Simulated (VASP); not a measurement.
# ZnS (I-4m2) in VASP: a series of runs

Runs on ZnS. Level: PBEsol. Tasks: electric field gradients.

Program: VASP 6.6.1. These are calculated values, not measurements. Logs are shortened: lines on timing, memory, paths and dates and some standing lists are left out, and cuts for length are marked.

### 1 The cell of the first run

It takes space group I-4m2 (No. 119, tetragonal). Conventional cell: a = 3.748 Å, b = 3.748 Å, c = 5.409 Å, α = 90.00°, β = 90.00°, γ = 90.00°. Within 3.1 Å of Zn (site symmetry -4m2) lie 4 S at 2.31 Å. Within 3.1 Å of S (site symmetry -4m2) lie 4 Zn at 2.31 Å.

### 2 Electric field gradients, PBEsol (equal xx and yy strain of -2 %)

INCAR

```
PREC = Accurate
ENCUT = 400
EDIFF = 1E-8
ISMEAR = -1
SIGMA = 0.01
LREAL = F
LASPH = T
NELM = 120
ALGO = Normal
ISIF = 2
LWAVE = F
LCHARG = F
GGA = PS
LEFG = T
NBANDS = 16
GGA_COMPAT = F
```

KPOINTS

```
regular mesh
0
Gamma
  8 8 8
```

POSCAR

```
ZnS
1.0
    0.0000000000      2.6505570000      2.7046500000
    2.6505570000      0.0000000000      2.7046500000
    2.6505570000      2.6505570000      0.0000000000
Zn S
1 1
Direct
    0.0000000000      0.0000000000      0.0000000000
    0.7500000000      0.7500000000      0.7500000000
```

Potentials or basis: VASP PAW PBE potentials, release 64 (Zn, S).

On the command line:

```console
$ cat potpaw_PBE.64/Zn/POTCAR potpaw_PBE.64/S/POTCAR > POTCAR
$ mpirun -np 1 vasp_std > vasp.out
```

OUTCAR:

```text
PREC = Accurate
   ENCUT = 400
   EDIFF = 1E-8
   ISMEAR = -1
   LREAL = F
   LASPH = T
   NELM = 120
   ISIF = 2
   GGA = PS

 ion  position               nearest neighbor table
   1  0.000  0.000  0.000-   2 2.31   2 2.31   2 2.31   2 2.31
   2  0.750  0.750  0.750-   1 2.31   1 2.31   1 2.31   1 2.31

  LATTYP: Found a body centered tetragonal cell.
 ALAT       =     3.7484536572
 C/A-ratio  =     1.4430750636

  Lattice vectors:

 A1 = (  -2.6505570000,   0.0000000000,   2.7046500000)
 A2 = (   2.6505570000,   0.0000000000,   2.7046500000)
 A3 = (   0.0000000000,   2.6505570000,  -2.7046500000)

Analysis of symmetry for initial positions (statically):
=====================================================================
 Subroutine PRICEL returns:
 Original cell was already a primitive cell.

 Routine SETGRP: Setting up the symmetry group for a
 body centered tetragonal supercell.

 Subroutine GETGRP returns: Found  8 space group operations
 (whereof  8 operations were pure point group operations)
 out of a pool of 16 trial point group operations.

The static configuration has the point symmetry D_2d.

Analysis of symmetry for dynamics (positions and initial velocities):
=====================================================================
 Subroutine PRICEL returns:
 Original cell was already a primitive cell.

 Routine SETGRP: Setting up the symmetry group for a
 body centered tetragonal supercell.

 Subroutine GETGRP returns: Found  8 space group operations
 (whereof  8 operations were pure point group operations)
 out of a pool of 16 trial point group operations.

The dynamic configuration has the point symmetry D_2d.

 Subroutine INISYM returns: Found  8 space group operations
 (whereof  8 operations are pure point group operations),
 and found     1 'primitive' translations

----------------------------------------------------------------------------------------

                                     Primitive cell

  volume of cell :      38.0028

  direct lattice vectors                    reciprocal lattice vectors
     0.000000000  2.650557000  2.704650000    -0.188639595  0.188639595  0.184866803
     2.650557000  0.000000000  2.704650000     0.188639595 -0.188639595  0.184866803
     2.650557000  2.650557000  0.000000000     0.188639595  0.188639595 -0.184866803

  length of vectors
     3.786896359  3.786896359  3.748453657     0.324569760  0.324569760  0.324569760

  position of ions in fractional coordinates (direct lattice)
     0.000000000  0.000000000  0.000000000
     0.750000000  0.750000000  0.750000000

  ion indices of the primitive-cell ions
   primitive index   ion index
                 1           1
                 2           2

----------------------------------------------------------------------------------------

 KPOINTS: regular mesh

Automatic generation of k-mesh.
 Grid dimensions read from file:
 generate k-points for:    8    8    8

 Generating k-lattice:

  Cartesian coordinates                     Fractional coordinates (reciprocal lattice)
    -0.023579949  0.023579949  0.023108350     0.125000000  0.000000000  0.000000000
     0.023579949 -0.023579949  0.023108350     0.000000000  0.125000000  0.000000000
     0.023579949  0.023579949 -0.023108350    -0.000000000 -0.000000000  0.125000000

  Length of vectors
     0.040571220  0.040571220  0.040571220

  Shift w.r.t. Gamma in fractional coordinates (k-lattice)
     0.000000000  0.000000000  0.000000000

 Subroutine IBZKPT returns following result:
 ===========================================

 Found     59 irreducible k-points:

 Following reciprocal coordinates:
            Coordinates               Weight
  0.000000  0.000000  0.000000      1.000000
  0.125000 -0.000000  0.000000      8.000000
  0.250000 -0.000000  0.000000      8.000000
  0.375000 -0.000000  0.000000      8.000000
  0.500000 -0.000000  0.000000      4.000000
  0.125000  0.125000  0.000000      2.000000
[... 16 lines left out ...]
  0.250000 -0.000000  0.125000     16.000000
  0.375000 -0.000000  0.125000     16.000000
 [... further k-points ...]
   k-points           NKPTS =     59   k-points in BZ     NKDIM =     59   number of bands    NBANDS=     16
   number of dos      NEDOS =    301   number of ions     NIONS =      2
   total plane-waves  NPLWV =  18816
   dimension x,y,z NGX =    28 NGY =   28 NGZ =   24
   dimension x,y,z NGXF=    56 NGYF=   56 NGZF=   48
   ions per type =               1   1
   NGX,Y,Z   is equivalent  to a cutoff of  12.29, 12.29, 10.64 a.u.
   NGXF,Y,Z  is equivalent  to a cutoff of  24.58, 24.58, 21.29 a.u.
 SYSTEM =  unknown system
   PREC   = accura    normal or accurate (medium, high low for compatibility)
   ISTART =      0    job   : 0-new  1-cont  2-samecut
   ICHARG =      2    charge: 1-file 2-atom 10-const
   ISPIN  =      1    spin polarized calculation?
   LNONCOLLINEAR =      F non collinear calculations
   LSORBIT =      F    spin-orbit coupling
   LASPH  =      T    aspherical Exc in radial PAW
   ENCUT  =  400.0 eV  29.40 Ry    5.42 a.u.   6.18  6.18  6.11*2*pi/ulx,y,z
   NELM   =    120;   NELMIN=  2; NELMDL= -5     # of ELM steps
   EDIFF  = 0.1E-07   stopping-criterion for ELM
   LREAL  =      F    real-space projection
   EDIFFG = 0.1E-06   stopping-criterion for IOM
   NSW    =      0    number of steps for IOM
   IBRION =     -1    ionic relax: 0-MD 1-quasi-New 2-CG
   NFREE  =      0    steps in history (QN), initial steepest desc. (CG)
   ISIF   =      2    stress and relaxation
   ISYM   =      2    0-nonsym 1-usesym 2-fastsym
   POTIM  = 0.5000    time-step for ionic-motion
   TEBEG  =    0.0;   TEEND  =   0.0 temperature during run
   PSTRESS=    0.0 pullay stress
   NELECT =      18.0000    total number of electrons
   NUPDOWN=      -1.0000    fix difference up-down
   EMIN   =  10.00;   EMAX   =-10.00  energy-range for DOS
   EFERMI =   0.00;   METHOD = LEGACY
   ISMEAR =    -1;   SIGMA  =   0.01  broadening in eV -4-tet -1-fermi 0-gaus
   EFERMI_NEDOS =   21; number of points for ismear=-14 and -15
   IALGO  =     38    algorithm
   IMIX   =      4    mixing-type and parameters
     AMIX     =   0.40;   BMIX     =  1.00
     AMIX_MAG =   1.60;   BMIX_MAG =  1.00
  volume/ion in A,a.u.               =      19.00       128.23
  Fermi-wavevector in a.u.,A,eV,Ry     =   1.276127  2.411530 22.157087  1.628500
  Thomas-Fermi vector in A             =   2.408801
   LORBIT       =      0    0 simple, 1 ext, 2 COOP (PROOUT), +10 PAW based schemes
   GGA     = PS    functional components
   LHFCALC =     F    Hartree Fock is set to
   AEXX    =    0.0000 exact exchange contribution
   IVDW    =     0    specifies the selected vdW correction
   LEPSILON=     F    determine dielectric tensor
   LRPA    =     F    only Hartree local field effects (RPA)
 non-spin polarized calculation
  energy-cutoff  :      400.00
  volume of cell :       38.00
 maximum number of plane-waves:       704
 NGX is ok and might be reduce to    28

 number of electron      17.9999991 magnetization

 Free energy of the ion-electron system (eV)
  ---------------------------------------------------
  ext. energy  EPLUGINS =         0.00000000
  ---------------------------------------------------
  free energy    TOTEN  =        -7.58362708 eV

  energy without entropy =       -7.58362708  energy(sigma->0) =       -7.58362708

 E-fermi :   2.6031     XC(G=0): -10.0272

 val. band max:        2.3966246101   @ k =   0.0000   0.0000   0.0000
 cond. band min:       4.5095841770   @ k =   0.0000   0.0000   0.0000
 fundamental gap:      2.1129595669
 Fermi energy:         2.6030993936

 k-point     1 :       0.0000    0.0000    0.0000
  band No.  band energies     occupation
      1     -11.0540      2.00000
      2      -4.1646      2.00000
      3      -4.1523      2.00000
      4      -4.1523      2.00000
      5      -3.6160      2.00000
      6      -3.6085      2.00000
[... 8 lines left out ...]
     15      14.2356      0.00000
     16      14.3271      0.00000
[... 419 lines left out ...]
 k-point    24 :       0.3750   -0.0000    0.1250
  band No.  band energies     occupation
      1     -10.2455      2.00000
      2      -4.0934      2.00000
      3      -4.0202      2.00000
      4      -3.9749      2.00000
      5      -3.6109      2.00000
      6      -3.5741      2.00000
[... 8 lines left out ...]
     15      15.0863      0.00000
     16      15.4474      0.00000

 [... further k-points ...]

------------------------ aborting loop because EDIFF is reached ----------------------------------------

  FORCE on cell =-STRESS in cart. coord.  units (eV):
  Direction    XX          YY          ZZ          XY          YZ          ZX
  --------------------------------------------------------------------------------------
  -------------------------------------------------------------------------------------
  Total        0.2639487      0.2639487      0.0572196      0.0000000      0.0000000      0.0000000
  in kB       11.1279413     11.1279413      2.4123464      0.0000000      0.0000000      0.0000000
  external PRESSURE =       8.2227430 kB  Pullay stress =       0.0000000 kB

 VOLUME and BASIS-vectors are now :
 -----------------------------------------------------------------------------
  energy-cutoff  :      400.00
  volume of cell :       38.00
      direct lattice vectors                 reciprocal lattice vectors
     0.000000000  2.650557000  2.704650000    -0.188639595  0.188639595  0.184866803
     2.650557000  0.000000000  2.704650000     0.188639595 -0.188639595  0.184866803
     2.650557000  2.650557000  0.000000000     0.188639595  0.188639595 -0.184866803

 POSITION                                       TOTAL-FORCE (eV/Angst)
 -----------------------------------------------------------------------------------
      0.00000      0.00000      0.00000         0.000000      0.000000     -0.000000
      3.97584      3.97584      4.05697         0.000000      0.000000      0.000000
 -----------------------------------------------------------------------------------
    total drift:                                0.000007      0.000007     -0.000028

  FREE ENERGIE OF THE ION-ELECTRON SYSTEM (eV)
  ---------------------------------------------------
  free  energy   TOTEN  =        -7.5836270819 eV

  energy  without entropy=       -7.5836270819  energy(sigma->0) =       -7.58362708

 Electric field gradients (V/A^2)
---------------------------------------------------------------------
 ion       V_xx      V_yy      V_zz      V_xy      V_xz      V_yz
---------------------------------------------------------------------
   1       1.841     1.841    -3.682    -0.002     0.004     0.004
   2      -2.104    -2.104     4.209    -0.001    -0.001    -0.001
---------------------------------------------------------------------

 Electric field gradients after diagonalization (V/A^2)
 (convention: |V_zz| > |V_xx| > |V_yy|)
----------------------------------------------------------------------
 ion       V_xx      V_yy      V_zz     asymmetry (V_yy - V_xx)/ V_zz
----------------------------------------------------------------------
   1       1.843     1.839    -3.682       0.001
   2      -2.105    -2.104     4.209       0.000
----------------------------------------------------------------------

           NMR quadrupolar parameters

 Cq : quadrupolar parameter    Cq=e*Q*V_zz/h
 eta: asymmetry parameters     (V_yy - V_xx)/ V_zz
 Q  : nuclear electric quadrupole moment in mb (millibarn)
----------------------------------------------------------------------
 ion       Cq(MHz)       eta       Q (mb)
----------------------------------------------------------------------
   1      -0.009       0.001       1.000
   2       0.010       0.000       1.000
----------------------------------------------------------------------
```

It took 54 s on 1 thread of Intel Xeon 8259CL, shared host; peak memory 0.13 GiB.

What came out:

* Free energy: -7.5836 eV
* Pressure: 0.8 GPa
* Band gap on the k mesh: 2.11 eV
* Largest electric field gradient by atom: Zn -3.7; S +4.2 V/Å²

Levels at points of the mesh, in eV from the valence-band top:
```tsv
k point	band 6	band 7	band 8	band 9	band 10	band 11	band 12	band 13
(0.00, 0.00, 0.00)	-6.01	-0.08	0.00	0.00	2.11	6.25	6.26	6.26
(0.50, 0.00, 0.00)	-5.81	-5.63	-1.02	-0.90	3.23	6.70	6.88	8.81
(0.50, 0.50, 0.00)	-5.80	-4.86	-2.34	-2.34	3.20	4.06	10.92	12.14
(0.50, 0.00, 0.50)	-5.77	-4.74	-2.47	-2.43	3.09	3.86	11.15	11.99
```

Electric field gradients, principal values (V/Å²):
```tsv
atom	least	middle	greatest (by size)
1 Zn	1.839	1.843	-3.682
2 S	-2.104	-2.105	4.209
```

Caveat: the cell differs from its parent crystal (equal xx and yy strain of -2 %); without QUAD_EFG the Cq values of the log hold for a quadrupole moment of 1 mb, not for the nuclei; the PAW data sets were made with another functional, which shifts forces and pressure a little.

### 3 Electric field gradients, PBEsol (equal xx and yy strain of -2 %)

INCAR

```
SYSTEM = ZnS
ALGO = Normal ; EDIFF = 1E-8
ENCUT = 400 ; GGA = PS
GGA_COMPAT = .False. ; ISIF = 2
ISMEAR = -1 ; LASPH = .True.
LCHARG = .False. ; LEFG = .True.
LREAL = .False. ; LWAVE = .False.
NBANDS = 16 ; NELM = 120
PREC = Accurate ; SIGMA = 0.01
```

KPOINTS

```
k-points
0
Gamma
  8 8 8
  0 0 0
```

POSCAR is that of step 2.

Potentials or basis: VASP PAW PBE potentials, release 64 (Zn, S).

On the command line:

```console
$ cat potpaw_PBE.64/Zn/POTCAR potpaw_PBE.64/S/POTCAR > POTCAR
$ mpirun -np 1 vasp_std > vasp.out
```

OUTCAR:

```text
SYSTEM = ZnS
   EDIFF = 1E-8
   ENCUT = 400
   GGA = PS
   ISIF = 2
   ISMEAR = -1
   LASPH = .True.
   LREAL = .False.
   NELM = 120
   PREC = Accurate

 ion  position               nearest neighbor table
   1  0.000  0.000  0.000-   2 2.31   2 2.31   2 2.31   2 2.31
   2  0.750  0.750  0.750-   1 2.31   1 2.31   1 2.31   1 2.31

  LATTYP: Found a body centered tetragonal cell.
 ALAT       =     3.7484536572
 C/A-ratio  =     1.4430750636

  Lattice vectors:

 A1 = (  -2.6505570000,   0.0000000000,   2.7046500000)
 A2 = (   2.6505570000,   0.0000000000,   2.7046500000)
[... 669 lines left out ...]
  free  energy   TOTEN  =        -7.5836270819 eV

  energy  without entropy=       -7.5836270819  energy(sigma->0) =       -7.58362708

 Electric field gradients (V/A^2)
---------------------------------------------------------------------
 ion       V_xx      V_yy      V_zz      V_xy      V_xz      V_yz
---------------------------------------------------------------------
   1       1.841     1.841    -3.682    -0.002     0.004     0.004
   2      -2.104    -2.104     4.209    -0.001    -0.001    -0.001
---------------------------------------------------------------------

 Electric field gradients after diagonalization (V/A^2)
 (convention: |V_zz| > |V_xx| > |V_yy|)
----------------------------------------------------------------------
 ion       V_xx      V_yy      V_zz     asymmetry (V_yy - V_xx)/ V_zz
----------------------------------------------------------------------
   1       1.843     1.839    -3.682       0.001
   2      -2.105    -2.104     4.209       0.000
----------------------------------------------------------------------

           NMR quadrupolar parameters

 Cq : quadrupolar parameter    Cq=e*Q*V_zz/h
 eta: asymmetry parameters     (V_yy - V_xx)/ V_zz
 Q  : nuclear electric quadrupole moment in mb (millibarn)
----------------------------------------------------------------------
 ion       Cq(MHz)       eta       Q (mb)
----------------------------------------------------------------------
   1      -0.009       0.001       1.000
   2       0.010       0.000       1.000
----------------------------------------------------------------------
```

Run time: 55 s. Hardware: 1 thread of Intel Xeon 8259CL, shared host; peak memory 0.13 GiB.

What came out:

```yaml
Free_energy: -7.5836 eV
Pressure: 0.8 GPa
Band_gap_on_the_k_mesh: 2.11 eV
Largest_electric_field_gradient_by_atom: Zn -3.7; S +4.2 V/Å²
```

Stress tensor (GPa, compression positive):
```
1.11 0.00 0.00
0.00 1.11 0.00
0.00 0.00 0.24
```

Electric field gradients, principal values (V/Å²):
```csv
atom,least,middle,greatest (by size)
1 Zn,1.839,1.843,-3.682
2 S,-2.104,-2.105,4.209
```

Caveat: the cell differs from its parent crystal (equal xx and yy strain of -2 %); without QUAD_EFG the Cq values of the log hold for a quadrupole moment of 1 mb, not for the nuclei; the PAW data sets were made with another functional, which shifts forces and pressure a little.
